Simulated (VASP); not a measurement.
Input of a VASP 6.6.1 run:

INCAR

```
  PREC = Accurate
  ENCUT = 520
  EDIFF = 1E-7
  ISMEAR = 1
  SIGMA = 0.03
  LREAL = False
  LASPH = True
  NELM = 100
  ALGO = Normal
  ISIF = 2
  LWAVE = False
  LCHARG = True
  GGA = PE
  LELF = True
  LVHAR = True
  NBANDS = 21
```

File KPOINTS:

```
Automatic mesh
0
Gamma
  11 11 8
```

The input POSCAR:

```
Sn
1.0
   -2.9773321013      2.9790067394      1.6030901642
    2.9790067394     -2.9773321013      1.6030901642
    2.9770686044      2.9770686044     -1.6000204610
Sn
2
Direct
    0.0000231878      0.9999768122      0.0000000000
    0.7499768122      0.2500231878      0.5000000000
```

Potentials or basis: VASP PAW PBE potentials, release 64 (Sn_d).

The run is started by

```bash
$ cat potpaw_PBE.64/Sn_d/POTCAR > POTCAR
$ mpirun -np 1 vasp_std > vasp.out
```

(1) Predict the pressure.

(2) Estimate the band gap on the k mesh.

Answers

(1) -0.1 GPa.

(2) zero (bands 14 and 15 overlap by 3.51 eV).

Caveat: spin-orbit coupling is left out, which moves the levels of the heavy elements.

Time and hardware: the PBE single point behind this (2 atoms in its input) took 2.2 min of wall time on one MPI rank of Intel Xeon 6975P-C (Granite Rapids). The host was shared, so the time is rough.
